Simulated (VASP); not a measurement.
# Ni2Ge (P2_1/m) in VASP: single point with PBEsol

Aim: the single point of Ni2Ge with PBEsol.

Everything below comes from runs of VASP 6.6.1. Logs are shortened: lines on timing, memory, paths and dates and some standing lists are left out, and cuts for length are marked.

## Step 1: The cell of the first run

The structure is monoclinic, space group P2_1/m (No. 11). The conventional cell has a = 3.980 Å, b = 4.976 Å, c = 3.980 Å, α = 90.00°, β = 118.14°, γ = 90.00°. Within 3.0 Å of Ni (site symmetry m) lie 5 Ge at 2.30 to 2.49 Å and 6 Ni at 2.61 to 2.65 Å. Within 3.3 Å of Ni (site symmetry -1) lie 8 Ni at 2.49 to 2.65 Å and 6 Ge at 2.56 to 2.67 Å. Ge (site symmetry m) has 11 Ni at 2.30 to 2.67 Å within 3.0 Å.

## Step 2: Single point, PBEsol (uniaxial strain along a: +3.0 %)

Input file INCAR:

```
PREC = Accurate ; ENCUT = 520
EDIFF = 1E-6 ; ISMEAR = 0
SIGMA = 0.1 ; LREAL = F
LASPH = T ; NELM = 100
ALGO = Fast ; ISIF = 2
LWAVE = F ; LCHARG = F
GGA = PS ; NBANDS = 43
```

Input file KPOINTS:

```
regular mesh
0
Gamma
  12 12 8
```

Input file POSCAR:

```
Ni2Ge
1.0
    4.0911217255      0.0000000000      0.0000000000
   -2.0455608627      3.4140220671      0.0000000000
    0.0000000000      0.0000000000      4.9764539839
Ni Ge
4 2
Direct
    0.6632471902      0.3281880615      0.2500000000
    0.3367528098      0.6718119385      0.7500000000
    0.0000000000      0.0000000000      0.0000000000
    0.0000000000      0.0000000000      0.5000000000
    0.6737240164      0.3443900611      0.7500000000
    0.3262759836      0.6556099389      0.2500000000
```

Potentials or basis: VASP PAW PBE potentials, release 64 (Ni, Ge_d).

On the command line:

```
$ cat potpaw_PBE.64/Ni/POTCAR potpaw_PBE.64/Ge_d/POTCAR > POTCAR
$ mpirun -np 1 vasp_std > vasp.out
```

OUTCAR:

```text
PREC = Accurate
   ENCUT = 520
   EDIFF = 1E-6
   ISMEAR = 0
   LREAL = F
   LASPH = T
   NELM = 100
   ISIF = 2
   GGA = PS

 ion  position               nearest neighbor table
   1  0.663  0.328  0.250-   6 2.30   6 2.33   6 2.33   5 2.49   5 2.49   3 2.61   4 2.61   3 2.64
                             4 2.64   3 2.65   4 2.65
   2  0.337  0.672  0.750-   5 2.30   5 2.33   5 2.33   6 2.49   6 2.49   4 2.61   3 2.61   4 2.64
                             3 2.64   3 2.65   4 2.65
   3  0.000  0.000  0.000-   4 2.49   4 2.49   6 2.56   5 2.56   1 2.61   2 2.61   1 2.64   2 2.64
                             2 2.65   1 2.65   5 2.66   6 2.66   5 2.67   6 2.67
   4  0.000  0.000  0.500-   3 2.49   3 2.49   6 2.56   5 2.56   1 2.61   2 2.61   1 2.64   2 2.64
                             2 2.65   1 2.65   5 2.66   6 2.66   5 2.67   6 2.67
   5  0.674  0.344  0.750-   2 2.30   2 2.33   2 2.33   1 2.49   1 2.49   3 2.56   4 2.56   3 2.66
                             4 2.66   3 2.67   4 2.67
   6  0.326  0.656  0.250-   1 2.30   1 2.33   1 2.33   2 2.49   2 2.49   4 2.56   3 2.56   3 2.66
                             4 2.66   4 2.67   3 2.67

  Warning from LATTYP: Monoclinic adjustment (A1->A3, A2->A1, A3->A2)!
  LATTYP: Found a base centered orthorhombic cell.
 ALAT       =     4.0911217255
 B/A-ratio  =     1.6689907053
 C/A-ratio  =     1.2164033040

  Lattice vectors:

 A1 = (   2.0455608627,  -3.4140220671,   0.0000000000)
 A2 = (   2.0455608628,   3.4140220671,   0.0000000000)
 A3 = (   0.0000000000,   0.0000000000,   4.9764539839)

Analysis of symmetry for initial positions (statically):
=====================================================================
 Subroutine PRICEL returns:
 Original cell was already a primitive cell.

 Routine SETGRP: Setting up the symmetry group for a
 base centered orthorhombic supercell.

 Subroutine GETGRP returns: Found  4 space group operations
 (whereof  2 operations were pure point group operations)
 out of a pool of  8 trial point group operations.

The static configuration has the point symmetry S_2 .
 The point group associated with its full space group is C_2h.

Analysis of symmetry for dynamics (positions and initial velocities):
=====================================================================
 Subroutine PRICEL returns:
 Original cell was already a primitive cell.

 Routine SETGRP: Setting up the symmetry group for a
 base centered orthorhombic supercell.

 Subroutine GETGRP returns: Found  4 space group operations
 (whereof  2 operations were pure point group operations)
 out of a pool of  8 trial point group operations.

The dynamic configuration has the point symmetry S_2 .
 The point group associated with its full space group is C_2h.

 Subroutine INISYM returns: Found  4 space group operations
 (whereof  2 operations are pure point group operations),
 and found     1 'primitive' translations

----------------------------------------------------------------------------------------

                                     Primitive cell

  volume of cell :      69.5070

  direct lattice vectors                    reciprocal lattice vectors
     4.091121725  0.000000000  0.000000000     0.244431740  0.146454824  0.000000000
    -2.045560863  3.414022067  0.000000000     0.000000000  0.292909647  0.000000000
     0.000000000  0.000000000  4.976453984     0.000000000  0.000000000  0.200946297

  length of vectors
     4.091121725  3.979932904  4.976453984     0.284948926  0.292909647  0.200946297

  position of ions in fractional coordinates (direct lattice)
     0.663247190  0.328188062  0.250000000
     0.336752810  0.671811938  0.750000000
     0.000000000  0.000000000  0.000000000
     0.000000000  0.000000000  0.500000000
     0.673724016  0.344390061  0.750000000
     0.326275984  0.655609939  0.250000000

  ion indices of the primitive-cell ions
   primitive index   ion index
                 1           1
                 2           2
                 3           3
                 4           4
                 5           5
                 6           6

----------------------------------------------------------------------------------------

 KPOINTS: regular mesh

Automatic generation of k-mesh.
 Grid dimensions read from file:
 generate k-points for:   12   12    8

 Generating k-lattice:

  Cartesian coordinates                     Fractional coordinates (reciprocal lattice)
     0.020369312  0.012204569  0.000000000     0.083333333 -0.000000000  0.000000000
     0.000000000  0.024409137  0.000000000     0.000000000  0.083333333  0.000000000
     0.000000000  0.000000000  0.025118287     0.000000000  0.000000000  0.125000000

  Length of vectors
     0.023745744  0.024409137  0.025118287

  Shift w.r.t. Gamma in fractional coordinates (k-lattice)
     0.000000000  0.000000000  0.000000000

 Subroutine IBZKPT returns following result:
 ===========================================

 Found    370 irreducible k-points:

 Following reciprocal coordinates:
            Coordinates               Weight
  0.000000  0.000000  0.000000      1.000000
  0.083333  0.000000  0.000000      2.000000
  0.083333 -0.083333  0.000000      2.000000
  0.166667  0.000000  0.000000      2.000000
  0.166667 -0.166667  0.000000      2.000000
  0.250000  0.000000  0.000000      2.000000
[... 16 lines left out ...]
  0.416667  0.083333  0.000000      2.000000
  0.416667  0.500000  0.000000      2.000000
 [... further k-points ...]
   k-points           NKPTS =    370   k-points in BZ     NKDIM =    370   number of bands    NBANDS=     43
   number of dos      NEDOS =    301   number of ions     NIONS =      6
   total plane-waves  NPLWV =  36000
   dimension x,y,z NGX =    30 NGY =   30 NGZ =   40
   dimension x,y,z NGXF=    60 NGYF=   60 NGZF=   80
   ions per type =               4   2
   NGX,Y,Z   is equivalent  to a cutoff of  12.19, 12.53, 13.36 a.u.
   NGXF,Y,Z  is equivalent  to a cutoff of  24.38, 25.06, 26.73 a.u.
 SYSTEM =  unknown system
   PREC   = accura    normal or accurate (medium, high low for compatibility)
   ISTART =      0    job   : 0-new  1-cont  2-samecut
   ICHARG =      2    charge: 1-file 2-atom 10-const
   ISPIN  =      1    spin polarized calculation?
   LNONCOLLINEAR =      F non collinear calculations
   LSORBIT =      F    spin-orbit coupling
   LASPH  =      T    aspherical Exc in radial PAW
   ENCUT  =  520.0 eV  38.22 Ry    6.18 a.u.   7.61  7.40  9.25*2*pi/ulx,y,z
   NELM   =    100;   NELMIN=  2; NELMDL= -5     # of ELM steps
   EDIFF  = 0.1E-05   stopping-criterion for ELM
   LREAL  =      F    real-space projection
   EDIFFG = 0.1E-04   stopping-criterion for IOM
   NSW    =      0    number of steps for IOM
   IBRION =     -1    ionic relax: 0-MD 1-quasi-New 2-CG
   NFREE  =      0    steps in history (QN), initial steepest desc. (CG)
   ISIF   =      2    stress and relaxation
   ISYM   =      2    0-nonsym 1-usesym 2-fastsym
   POTIM  = 0.5000    time-step for ionic-motion
   TEBEG  =    0.0;   TEEND  =   0.0 temperature during run
   PSTRESS=    0.0 pullay stress
   NELECT =      68.0000    total number of electrons
   NUPDOWN=      -1.0000    fix difference up-down
   EMIN   =  10.00;   EMAX   =-10.00  energy-range for DOS
   EFERMI =   0.00;   METHOD = LEGACY
   ISMEAR =     0;   SIGMA  =   0.10  broadening in eV -4-tet -1-fermi 0-gaus
   EFERMI_NEDOS =   21; number of points for ismear=-14 and -15
   IALGO  =     68    algorithm
   IMIX   =      4    mixing-type and parameters
     AMIX     =   0.40;   BMIX     =  1.00
     AMIX_MAG =   1.60;   BMIX_MAG =  1.00
  volume/ion in A,a.u.               =      11.58        78.18
  Fermi-wavevector in a.u.,A,eV,Ry     =   1.625180  3.071146 35.935860  2.641211
  Thomas-Fermi vector in A             =   2.718346
   LORBIT       =      0    0 simple, 1 ext, 2 COOP (PROOUT), +10 PAW based schemes
   GGA     = PS    functional components
   LHFCALC =     F    Hartree Fock is set to
   AEXX    =    0.0000 exact exchange contribution
   IVDW    =     0    specifies the selected vdW correction
   LEPSILON=     F    determine dielectric tensor
   LRPA    =     F    only Hartree local field effects (RPA)
 non-spin polarized calculation
 RMM-DIIS sequential band-by-band and
 Gauss-broadening in eV      SIGMA  =   0.10
  energy-cutoff  :      520.00
  volume of cell :       69.51
 maximum number of plane-waves:      1893
   NGX = 15   NGY = 15   NGZ = 19

 number of electron      67.9999952 magnetization

 Free energy of the ion-electron system (eV)
  ---------------------------------------------------
  ext. energy  EPLUGINS =         0.00000000
  ---------------------------------------------------
  free energy    TOTEN  =       -36.44797724 eV

  energy without entropy =      -36.42865297  energy(sigma->0) =      -36.43831510

 E-fermi :  10.0908     XC(G=0): -13.4215

 val. band max:       10.0901321292   @ k =  -0.4167   0.1667   0.1250
 cond. band min:      10.0913140504   @ k =  -0.4167   0.2500  -0.1250
 fundamental gap:      0.0011819212
 Fermi energy:        10.0908328129

 k-point     1 :       0.0000    0.0000    0.0000
  band No.  band energies     occupation
      1     -14.6796      2.00000
      2     -14.6689      2.00000
      3     -14.6513      2.00000
      4     -14.6438      2.00000
      5     -14.6149      2.00000
      6     -14.6148      2.00000
[... 35 lines left out ...]
     42      14.9785      0.00000
     43      18.6924      0.00000

 k-point     2 :       0.0833    0.0000    0.0000
  band No.  band energies     occupation
      1     -14.6792      2.00000
      2     -14.6688      2.00000
      3     -14.6510      2.00000
      4     -14.6440      2.00000
      5     -14.6152      2.00000
      6     -14.6151      2.00000
[... 35 lines left out ...]
     42      15.1446      0.00000
     43      18.1861      0.00000

 k-point     3 :       0.0833   -0.0833    0.0000
  band No.  band energies     occupation
      1     -14.6792      2.00000
      2     -14.6688      2.00000
      3     -14.6511      2.00000
      4     -14.6440      2.00000
      5     -14.6154      2.00000
      6     -14.6150      2.00000
[... 35 lines left out ...]
     42      15.1251      0.00000
     43      18.1172      0.00000

 k-point     4 :       0.1667    0.0000    0.0000
  band No.  band energies     occupation
      1     -14.6781      2.00000
      2     -14.6685      2.00000
      3     -14.6503      2.00000
      4     -14.6447      2.00000
      5     -14.6168      2.00000
      6     -14.6157      2.00000
[... 863 lines left out ...]
     42      17.5268      0.00000
     43      17.9665      0.00000

 k-point    23 :       0.4167    0.0833    0.0000
  band No.  band energies     occupation
      1     -14.6725      2.00000
      2     -14.6686      2.00000
      3     -14.6523      2.00000
      4     -14.6429      2.00000
      5     -14.6237      2.00000
      6     -14.6205      2.00000
[... 35 lines left out ...]
     42      17.9793      0.00000
     43      18.9742      0.00000

 k-point    24 :       0.4167    0.5000    0.0000
  band No.  band energies     occupation
      1     -14.6728      2.00000
      2     -14.6684      2.00000
      3     -14.6527      2.00000
      4     -14.6425      2.00000
      5     -14.6237      2.00000
      6     -14.6203      2.00000
[... 35 lines left out ...]
     42      17.9700      0.00000
     43      18.9725      0.00000

 [... further k-points ...]
[... 5 lines left out ...]
  --------------------------------------------------------------------------------------
  -------------------------------------------------------------------------------------
  Total       -2.7267082     -1.0830088      0.0084721      0.0883794      0.0000000      0.0000000
  in kB      -62.8522076    -24.9639805      0.1952877      2.0371976      0.0000000      0.0000000
  external PRESSURE =     -29.2069668 kB  Pullay stress =       0.0000000 kB

 VOLUME and BASIS-vectors are now :
 -----------------------------------------------------------------------------
  energy-cutoff  :      520.00
  volume of cell :       69.51
      direct lattice vectors                 reciprocal lattice vectors
     4.091121725  0.000000000  0.000000000     0.244431740  0.146454824  0.000000000
    -2.045560863  3.414022067  0.000000000     0.000000000  0.292909647  0.000000000
     0.000000000  0.000000000  4.976453984     0.000000000  0.000000000  0.200946297

 POSITION                                       TOTAL-FORCE (eV/Angst)
 -----------------------------------------------------------------------------------
      2.04210      1.12044      1.24411        -0.020138      0.015153      0.000000
      0.00346      2.29358      3.73234         0.020138     -0.015153      0.000000
      0.00000      0.00000      0.00000        -0.000000      0.000000      0.000000
      0.00000      0.00000      2.48823        -0.000000      0.000000      0.000000
      2.05182      1.17576      3.73234        -0.035559      0.052638      0.000000
     -0.00626      2.23827      1.24411         0.035559     -0.052638      0.000000
 -----------------------------------------------------------------------------------
    total drift:                                0.000000     -0.000000      0.000000

  FREE ENERGIE OF THE ION-ELECTRON SYSTEM (eV)
  ---------------------------------------------------
  free  energy   TOTEN  =       -36.4479772368 eV

  energy  without entropy=      -36.4286529679  energy(sigma->0) =      -36.43831510
```

Run time: 12 min. Hardware: 1 thread of Intel Xeon 6975P-C (Granite Rapids), shared host; peak memory 0.86 GiB.

Results:

```yaml
Free_energy: -36.4480 eV
Pressure: -2.9 GPa
Largest_force: 0.064 eV/Å
Band_gap_on_the_k_mesh: zero (bands 34 and 35 overlap by 2.54 eV)
```

Forces in eV/Å, atoms in the order of the input:
```
Ni  -0.020  0.015  0.000
Ni   0.020 -0.015  0.000
Ni   0.000  0.000  0.000
Ni   0.000  0.000  0.000
Ge  -0.036  0.053  0.000
Ge   0.036 -0.053  0.000
```

Stress tensor (GPa, compression positive):
```
-6.29  0.20  0.00
 0.20 -2.50  0.00
 0.00  0.00  0.02
```

Caveat: the cell differs from its parent crystal (uniaxial strain along a: +3.0 %); the stress differs along the axes, from -6 to 0 GPa; the PAW data sets were made with another functional, which shifts forces and pressure a little. Spin polarisation is off, so any magnetic state and its effect on volume and gap are missing.
